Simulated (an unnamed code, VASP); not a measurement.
# Two plane-wave programs on Rh

```
Rh
1.0
     2.65744    0.00000    0.00000
    -1.32872    2.30141    0.00000
     0.00000    0.00000    8.65948
Rh
4
Direct
  0.00000 0.00000 0.00000
  0.33333 0.66667 0.25000
  0.00000 0.00000 0.50000
  0.66667 0.33333 0.75000
```

Alike in both runs: task relaxation of cell and atoms; functional LDA; k mesh 18 × 18 × 6; occupations gaussian, width 0.1 eV; no spin polarisation.

|  | VASP | unnamed code |
| --- | --- | --- |
| version | VASP 6.6.1 | unnamed code |
| potentials or method | VASP PAW LDA potentials, release 64 (Rh_pv) | scalar-relativistic, plane waves, PAW |
| plane-wave cutoff (eV) | 600 | 420 |
| valence electrons in the cell | 60 | 68 |

|  | VASP | unnamed code | unnamed code less VASP |
| --- | --- | --- | --- |
| gap on the k mesh at the Fermi level, each at its own relaxed structure (eV) | none | none | - |
| relaxed volume (Å³/atom) | 13.28 | 13.24 | -0.033 |
| relaxed length of the cell vector where the two differ most in proportion (Å) | 8.673 | 8.666 | -0.0075 |

LDA's correlation is that of Perdew and Zunger in VASP and of Perdew and Wang (1992) in the unnamed code. A gap of «none» marks a metal or a gap that the smearing closes. VASP's potentials hold 60 valence electrons a cell and the unnamed code's 68, so a difference there can come from the potentials and not from the codes.

Run times:

- unnamed code: 79 s of wall time on 1 thread of an Intel Xeon Platinum 8259CL (Skylake/Cascade Lake), started by `dft run input.yaml --threads 1 --pin off --max-ram 3072MiB --backend cpu --events-out ev --progress --plain --runs-dir out`.

Each time is that of a single run on a shared host, so it is rough. The unnamed code's time covers its whole relaxation, of 4 steps. The unnamed code was a development build.
